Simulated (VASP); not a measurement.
Set up this calculation in VASP 6.6.1, as the native input.

* Task: relaxation of the atoms
* Functional: PBEsol
* Potentials or basis: VASP PAW PBE potentials, release 64 (Fe, Si)
* Cutoff: 520 eV
* k mesh: 8 × 8 × 8
* Occupations: gaussian, width 0.01 eV
* Spin: no spin polarisation
* Dipole correction: no
* Further INCAR settings: ALGO = Normal; EDIFF = 1e-06; IBRION = 2; EDIFFG = -0.01; NSW = 50

The structure of FeSi lies in POSCAR:

```
FeSi
1.0
    4.4896385443      0.0000000000      0.0000000000
    0.0000000000      4.4896385443      0.0000000000
    0.0000000000      0.0000000000      4.4896385443
Fe Si
4 4
Direct
    0.1354904312      0.1354904312      0.1354904312
    0.3645095688      0.8645095688      0.6354904312
    0.6354904312      0.3645095688      0.8645095688
    0.8645095688      0.6354904312      0.3645095688
    0.8403651284      0.8403651284      0.8403651284
    0.6596348716      0.1596348716      0.3403651284
    0.3403651284      0.6596348716      0.1596348716
    0.1596348716      0.3403651284      0.6596348716
```

One way to write it, as run:

INCAR

```
SYSTEM = FeSi
ALGO = Normal
EDIFF = 1E-6
EDIFFG = -0.01
ENCUT = 520
GGA = PS
IBRION = 2
ISIF = 2
ISMEAR = 0
LASPH = .True.
LCHARG = .False.
LREAL = .False.
LWAVE = .False.
NELM = 60
NSW = 50
PREC = Accurate
SIGMA = 0.01
```

KPOINTS

```
k-points
0
Gamma
  8 8 8
  0 0 0
```

Potentials or basis: VASP PAW PBE potentials, release 64 (Fe, Si).

Command:

```bash
$ cat potpaw_PBE.64/Fe/POTCAR potpaw_PBE.64/Si/POTCAR > POTCAR
$ mpirun -np 1 vasp_std > vasp.out
```

It gave:

* Energy gained by relaxing: 0.2 meV/atom
* Ionic steps: 3
* Pressure after relaxing: -11.7 GPa
* Largest force after relaxing: 0.009 eV/Å
* Band gap on the k mesh: 0.15 eV (least direct gap 0.16 eV)

Caveat: the PAW data sets were made with another functional, which shifts forces and pressure a little.

It took 3.4 min on 1 thread of Intel(R) Xeon(R) Processor (Emerald Rapids) (shared host), peak memory 0.27 GiB.
